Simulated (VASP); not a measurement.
# H2Cl (Fm-3m) in VASP: notebook

The runs below take H2Cl through single point, with PBE, HSE06.

Program: VASP 6.6.1. These are calculated values, not measurements. Logs are shortened: lines on timing, memory, paths and dates and some standing lists are left out, and cuts for length are marked.

**1. The cell of the first run**

Symmetry: Fm-3m, No. 225, cubic system. Conventional cell: a = 4.747 Å, b = 4.747 Å, c = 4.747 Å, α = 90.00°, β = 90.00°, γ = 90.00°. H (site symmetry -43m) has 4 Cl at 2.06 Å and 6 H at 2.37 Å within 2.7 Å. Within 2.7 Å of Cl (site symmetry m-3m) lie 8 H at 2.06 Å.

**2. Single point, PBE**

INCAR

```
PREC     = Accurate       # precision mode
ENCUT    = 500            # plane-wave cutoff, eV
EDIFF    = 1E-6           # SCF threshold, eV
ISMEAR   = -1             # smearing method
SIGMA    = 0.1            # smearing width, eV
LREAL    = False          # projectors in reciprocal space
LASPH    = True           # aspherical terms in the spheres
NELM     = 120            # most SCF steps
ALGO     = Normal         # electronic algorithm
ISIF     = 2              # what is computed and relaxed
LWAVE    = False          # write WAVECAR
LCHARG   = False          # write CHGCAR
GGA      = PE             # functional
NBANDS   = 12             # bands
GGA_COMPAT= False
```

KPOINTS

```
regular mesh
0
Gamma
  10 10 10
```

POSCAR

```
H2Cl
1.0
    0.0000000000      2.3735844563      2.3735844563
    2.3735844563      0.0000000000      2.3735844563
    2.3735844563      2.3735844563      0.0000000000
H Cl
2 1
Direct
    0.2500000000      0.2500000000      0.2500000000
    0.7500000000      0.7500000000      0.7500000000
    0.0000000000      0.0000000000      0.0000000000
```

Potentials or basis: VASP PAW PBE potentials, release 64 (H, Cl).

Started as:

```console
$ cat potpaw_PBE.64/H/POTCAR potpaw_PBE.64/Cl/POTCAR > POTCAR
$ mpirun -np 1 vasp_std > vasp.out
```

OUTCAR:

```text
PREC = Accurate
   ENCUT = 500
   EDIFF = 1E-6
   ISMEAR = -1
   LREAL = False
   LASPH = True
   NELM = 120
   ISIF = 2
   GGA = PE

 ion  position               nearest neighbor table
   1  0.250  0.250  0.250-
   2  0.750  0.750  0.750-
   3  0.000  0.000  0.000-

  LATTYP: Found a face centered cubic cell.
 ALAT       =     4.7471689126

  Lattice vectors:

 A1 = (   0.0000000000,   2.3735844563,   2.3735844563)
 A2 = (   2.3735844563,   0.0000000000,   2.3735844563)
 A3 = (   2.3735844563,   2.3735844563,   0.0000000000)

Analysis of symmetry for initial positions (statically):
=====================================================================
 Subroutine PRICEL returns:
 Original cell was already a primitive cell.

 Routine SETGRP: Setting up the symmetry group for a
 face centered cubic supercell.

 Subroutine GETGRP returns: Found 48 space group operations
 (whereof 48 operations were pure point group operations)
 out of a pool of 48 trial point group operations.

The static configuration has the point symmetry O_h .

Analysis of symmetry for dynamics (positions and initial velocities):
=====================================================================
 Subroutine PRICEL returns:
 Original cell was already a primitive cell.

 Routine SETGRP: Setting up the symmetry group for a
 face centered cubic supercell.

 Subroutine GETGRP returns: Found 48 space group operations
 (whereof 48 operations were pure point group operations)
 out of a pool of 48 trial point group operations.

The dynamic configuration has the point symmetry O_h .

 Subroutine INISYM returns: Found 48 space group operations
 (whereof 48 operations are pure point group operations),
 and found     1 'primitive' translations

----------------------------------------------------------------------------------------

                                     Primitive cell

  volume of cell :      26.7451

  direct lattice vectors                    reciprocal lattice vectors
     0.000000000  2.373584456  2.373584456    -0.210651868  0.210651868  0.210651868
     2.373584456  0.000000000  2.373584456     0.210651868 -0.210651868  0.210651868
     2.373584456  2.373584456  0.000000000     0.210651868  0.210651868 -0.210651868

  length of vectors
     3.356755330  3.356755330  3.356755330     0.364859738  0.364859738  0.364859738

  position of ions in fractional coordinates (direct lattice)
     0.250000000  0.250000000  0.250000000
     0.750000000  0.750000000  0.750000000
     0.000000000  0.000000000  0.000000000

  ion indices of the primitive-cell ions
   primitive index   ion index
                 1           1
                 2           2
                 3           3

----------------------------------------------------------------------------------------

 KPOINTS: regular mesh

Automatic generation of k-mesh.
 Grid dimensions read from file:
 generate k-points for:   10   10   10

 Generating k-lattice:

  Cartesian coordinates                     Fractional coordinates (reciprocal lattice)
    -0.021065187  0.021065187  0.021065187     0.100000000  0.000000000  0.000000000
     0.021065187 -0.021065187  0.021065187     0.000000000  0.100000000  0.000000000
     0.021065187  0.021065187 -0.021065187     0.000000000  0.000000000  0.100000000

  Length of vectors
     0.036485974  0.036485974  0.036485974

  Shift w.r.t. Gamma in fractional coordinates (k-lattice)
     0.000000000  0.000000000  0.000000000

 Subroutine IBZKPT returns following result:
 ===========================================

 Found     47 irreducible k-points:

 Following reciprocal coordinates:
            Coordinates               Weight
  0.000000  0.000000  0.000000      1.000000
  0.100000  0.000000  0.000000      8.000000
  0.200000  0.000000  0.000000      8.000000
  0.300000  0.000000  0.000000      8.000000
  0.400000  0.000000  0.000000      8.000000
  0.500000  0.000000  0.000000      4.000000
[... 16 lines left out ...]
  0.300000  0.300000  0.000000      6.000000
  0.400000  0.300000  0.000000     24.000000
 [... further k-points ...]
   k-points           NKPTS =     47   k-points in BZ     NKDIM =     47   number of bands    NBANDS=     12
   number of dos      NEDOS =    301   number of ions     NIONS =      3
   total plane-waves  NPLWV =  13824
   dimension x,y,z NGX =    24 NGY =   24 NGZ =   24
   dimension x,y,z NGXF=    48 NGYF=   48 NGZF=   48
   ions per type =               2   1
   NGX,Y,Z   is equivalent  to a cutoff of  11.89, 11.89, 11.89 a.u.
   NGXF,Y,Z  is equivalent  to a cutoff of  23.77, 23.77, 23.77 a.u.
 SYSTEM =  unknown system
   PREC   = accura    normal or accurate (medium, high low for compatibility)
   ISTART =      0    job   : 0-new  1-cont  2-samecut
   ICHARG =      2    charge: 1-file 2-atom 10-const
   ISPIN  =      1    spin polarized calculation?
   LNONCOLLINEAR =      F non collinear calculations
   LSORBIT =      F    spin-orbit coupling
   LASPH  =      T    aspherical Exc in radial PAW
   ENCUT  =  500.0 eV  36.75 Ry    6.06 a.u.   6.12  6.12  6.12*2*pi/ulx,y,z
   NELM   =    120;   NELMIN=  2; NELMDL= -5     # of ELM steps
   EDIFF  = 0.1E-05   stopping-criterion for ELM
   LREAL  =      F    real-space projection
   EDIFFG = 0.1E-04   stopping-criterion for IOM
   NSW    =      0    number of steps for IOM
   IBRION =     -1    ionic relax: 0-MD 1-quasi-New 2-CG
   NFREE  =      0    steps in history (QN), initial steepest desc. (CG)
   ISIF   =      2    stress and relaxation
   ISYM   =      2    0-nonsym 1-usesym 2-fastsym
   POTIM  = 0.5000    time-step for ionic-motion
   TEBEG  =    0.0;   TEEND  =   0.0 temperature during run
   PSTRESS=    0.0 pullay stress
   NELECT =       9.0000    total number of electrons
   NUPDOWN=      -1.0000    fix difference up-down
   EMIN   =  10.00;   EMAX   =-10.00  energy-range for DOS
   EFERMI =   0.00;   METHOD = LEGACY
   ISMEAR =    -1;   SIGMA  =   0.10  broadening in eV -4-tet -1-fermi 0-gaus
   EFERMI_NEDOS =   21; number of points for ismear=-14 and -15
   IALGO  =     38    algorithm
   IMIX   =      4    mixing-type and parameters
     AMIX     =   0.40;   BMIX     =  1.00
     AMIX_MAG =   1.60;   BMIX_MAG =  1.00
  volume/ion in A,a.u.               =       8.92        60.16
  Fermi-wavevector in a.u.,A,eV,Ry     =   1.138696  2.151823 17.641691  1.296628
  Thomas-Fermi vector in A             =   2.275400
   LORBIT       =      0    0 simple, 1 ext, 2 COOP (PROOUT), +10 PAW based schemes
   GGA     = PE    functional components
   LHFCALC =     F    Hartree Fock is set to
   AEXX    =    0.0000 exact exchange contribution
   IVDW    =     0    specifies the selected vdW correction
   LEPSILON=     F    determine dielectric tensor
   LRPA    =     F    only Hartree local field effects (RPA)
 non-spin polarized calculation
  energy-cutoff  :      500.00
  volume of cell :       26.75
 maximum number of plane-waves:       700
   NGX = 13   NGY = 13   NGZ = 13

 number of electron       9.0000000 magnetization

 Free energy of the ion-electron system (eV)
  ---------------------------------------------------
  ext. energy  EPLUGINS =         0.00000000
  ---------------------------------------------------
  free energy    TOTEN  =        -5.73800868 eV

  energy without entropy =       -5.69539610  energy(sigma->0) =       -5.71670239

 E-fermi :   4.4354     XC(G=0):  -9.8769

 val. band max:        4.4200028868   @ k =  -0.4000   0.4000   0.1000
 cond. band min:       4.4685227106   @ k =   0.5000   0.2000   0.0000
 fundamental gap:      0.0485198238
 Fermi energy:         4.4354234879

 k-point     1 :       0.0000    0.0000    0.0000
  band No.  band energies     occupation
      1     -14.0287      2.00000
      2       1.1826      2.00000
      3       1.1826      2.00000
      4       1.1826      2.00000
      5       3.2243      1.99999
      6       5.5784      0.00002
      7      12.6239      0.00000
      8      12.6239      0.00000
      9      12.6239      0.00000
     10      17.3812      0.00000
     11      17.3812      0.00000
     12      19.4979      0.00000

 k-point     2 :       0.1000    0.0000    0.0000
  band No.  band energies     occupation
      1     -13.9199      2.00000
      2       0.1524      2.00000
      3       1.1266      2.00000
      4       1.1266      2.00000
      5       4.0648      1.95204
      6       5.2380      0.00065
      7      12.8253      0.00000
      8      12.8253      0.00000
      9      13.5347      0.00000
     10      16.9119      0.00000
     11      16.9119      0.00000
     12      18.4782      0.00000

 k-point     3 :       0.2000    0.0000    0.0000
  band No.  band energies     occupation
      1     -13.6140      2.00000
      2      -1.4716      2.00000
      3       0.9873      2.00000
      4       0.9873      2.00000
      5       3.8998      1.99061
      6       6.0222      0.00000
      7      13.1767      0.00000
      8      13.1767      0.00000
      9      15.1936      0.00000
     10      16.4448      0.00000
     11      16.4448      0.00000
     12      17.7881      0.00000

 k-point     4 :       0.3000    0.0000    0.0000
  band No.  band energies     occupation
      1     -13.1822      2.00000
      2      -2.9909      2.00000
      3       0.8273      2.00000
      4       0.8273      2.00000
      5       3.1666      1.99999
      6       7.3885      0.00000
      7      13.1110      0.00000
      8      13.1110      0.00000
      9      15.3786      0.00000
     10      17.0866      0.00000
     11      17.0866      0.00000
     12      19.6682      0.00000

 k-point     5 :       0.4000    0.0000    0.0000
  band No.  band energies     occupation
      1     -12.7712      2.00000
      2      -4.1045      2.00000
      3       0.7065      2.00000
      4       0.7065      2.00000
      5       2.6885      2.00000
      6       8.3689      0.00000
      7      12.8020      0.00000
      8      12.8020      0.00000
      9      15.3101      0.00000
     10      18.6599      0.00000
     11      18.6599      0.00000
     12      22.0889      0.00000
[... 228 lines left out ...]
      1     -12.6427      2.00000
      2      -3.4707      2.00000
      3      -1.6939      2.00000
      4       0.6365      2.00000
      5       5.1538      0.00152
      6       6.7138      0.00000
      7      12.0901      0.00000
      8      14.1251      0.00000
      9      16.0815      0.00000
     10      18.2377      0.00000
     11      20.3371      0.00000
     12      21.1059      0.00000

 k-point    22 :      -0.2000    0.2000    0.0000
  band No.  band energies     occupation
      1     -13.0335      2.00000
      2      -2.7138      2.00000
      3      -1.0235      2.00000
      4       0.8626      2.00000
      5       5.1359      0.00181
      6       6.1517      0.00000
      7      12.4855      0.00000
      8      14.4539      0.00000
      9      14.6102      0.00000
     10      17.6990      0.00000
     11      18.3829      0.00000
     12      20.4616      0.00000

 k-point    23 :       0.3000    0.3000    0.0000
  band No.  band energies     occupation
      1     -12.8882      2.00000
      2      -3.0855      2.00000
      3       0.1250      2.00000
      4       0.1250      2.00000
      5       2.9311      2.00000
      6       7.7504      0.00000
      7      10.5042      0.00000
      8      15.7777      0.00000
      9      15.7777      0.00000
     10      19.0400      0.00000
     11      19.1900      0.00000
     12      22.3468      0.00000

 k-point    24 :       0.4000    0.3000    0.0000
  band No.  band energies     occupation
      1     -12.5572      2.00000
      2      -3.6928      2.00000
      3      -0.5905      2.00000
      4      -0.0229      2.00000
      5       3.1507      1.99999
      6       8.2427      0.00000
      7       9.8298      0.00000
      8      16.2257      0.00000
      9      16.9598      0.00000
     10      19.8539      0.00000
     11      20.8335      0.00000
     12      23.1124      0.00000

 [... further k-points ...]

------------------------ aborting loop because EDIFF is reached ----------------------------------------

  FORCE on cell =-STRESS in cart. coord.  units (eV):
  Direction    XX          YY          ZZ          XY          YZ          ZX
  --------------------------------------------------------------------------------------
  -------------------------------------------------------------------------------------
  Total       -0.0301632     -0.0301632     -0.0301632      0.0000000      0.0000000     -0.0000000
  in kB       -1.8069391     -1.8069391     -1.8069391      0.0000000      0.0000000     -0.0000000
  external PRESSURE =      -1.8069391 kB  Pullay stress =       0.0000000 kB

 VOLUME and BASIS-vectors are now :
 -----------------------------------------------------------------------------
  energy-cutoff  :      500.00
  volume of cell :       26.75
      direct lattice vectors                 reciprocal lattice vectors
     0.000000000  2.373584456  2.373584456    -0.210651868  0.210651868  0.210651868
     2.373584456  0.000000000  2.373584456     0.210651868 -0.210651868  0.210651868
     2.373584456  2.373584456  0.000000000     0.210651868  0.210651868 -0.210651868

 POSITION                                       TOTAL-FORCE (eV/Angst)
 -----------------------------------------------------------------------------------
      1.18679      1.18679      1.18679        -0.000000     -0.000000     -0.000000
      3.56038      3.56038      3.56038         0.000000      0.000000      0.000000
      0.00000      0.00000      0.00000        -0.000000     -0.000000      0.000000
 -----------------------------------------------------------------------------------
    total drift:                               -0.000000      0.000000      0.000000

  FREE ENERGIE OF THE ION-ELECTRON SYSTEM (eV)
  ---------------------------------------------------
  free  energy   TOTEN  =        -5.7380086805 eV

  energy  without entropy=       -5.6953960979  energy(sigma->0) =       -5.71670239
```

Run time: 6.6 s. Hardware: 1 thread of Intel Xeon (Emerald Rapids), shared host; peak memory 0.14 GiB.

Results:

```yaml
Free_energy: -5.7380 eV
Pressure: -0.2 GPa
Band_gap_on_the_k_mesh: zero (an odd number of electrons rules out a gap without spin polarisation)
```

Caveat: an odd number of electrons without spin polarisation forces a metal; a magnetic or distorted state may lie lower.

**3. Single point, HSE06**

This run uses another cell than the first one, of 17.20 Å³/atom.

POSCAR

```
H2Cl
1.0
    0.0000000000      2.9549910000      2.9549910000
    2.9549910000      0.0000000000      2.9549910000
    2.9549910000      2.9549910000      0.0000000000
H Cl
2 1
Direct
    0.2500000000      0.2500000000      0.2500000000
    0.7500000000      0.7500000000      0.7500000000
    0.0000000000      0.0000000000      0.0000000000
```

INCAR.step1

```
SYSTEM = H2Cl
ALGO = Normal ; EDIFF = 1E-5
ENCUT = 400 ; GGA = PE
GGA_COMPAT = .False. ; ISIF = 2
ISMEAR = -1 ; LASPH = .True.
LREAL = .False. ; LWAVE = .True.
NBANDS = 12 ; NELM = 120
PREC = Accurate ; SIGMA = 0.1
```

INCAR.step2

```
SYSTEM = H2Cl
ALGO = Normal ; EDIFF = 1E-6
ENCUT = 400 ; GGA = PE
GGA_COMPAT = .False. ; HFSCREEN = 0.2079
ISIF = 2 ; ISMEAR = -1
ISTART = 1 ; LASPH = .True.
LCHARG = .True. ; LELF = .True.
LHFCALC = .True. ; LREAL = .False.
LVHAR = .True. ; LWAVE = .False.
NBANDS = 12 ; NELM = 120
PREC = Accurate ; PRECFOCK = Normal
SIGMA = 0.1
```

KPOINTS

```
k-points
0
Gamma
  3 3 3
  0 0 0
```

Potentials or basis: VASP PAW PBE potentials, release 64 (H, Cl).

Started as:

```console
$ cat potpaw_PBE.64/H/POTCAR potpaw_PBE.64/Cl/POTCAR > POTCAR
$ cp INCAR.step1 INCAR
$ mpirun -np 1 vasp_std > vasp.out
$ cp INCAR.step2 INCAR
$ mpirun -np 1 vasp_std > vasp.out
```

Wall time 40 s (1 thread of Intel Xeon 8481C, shared host); peak memory 0.25 GiB.

Results (log left out):

```
Free energy            : -5.7518 eV
Pressure               : -12.3 GPa
Band gap on the k mesh : zero (an odd number of electrons rules out a gap without spin polarisation)
```

Levels at points of the mesh, in eV from the Fermi level:
| k point | band 2 | band 3 | band 4 | band 5 | band 6 | band 7 | band 8 | band 9 |
| --- | --- | --- | --- | --- | --- | --- | --- | --- |
| (0.00, 0.00, 0.00) | -2.81 | -2.81 | -2.81 | -1.79 | 1.15 | 9.64 | 9.64 | 9.64 |

Caveat: the k points lie up to 0.61 Å⁻¹ apart, too coarse for converged energies and pressures of a metal; the nearest neighbours stand farther apart than a usual bond; the PAW data sets were made with another functional, which shifts forces and pressure a little; an odd number of electrons without spin polarisation forces a metal; a magnetic or distorted state may lie lower.

The gap in the log of VASP goes by the Fermi energy; the results here count the filled bands.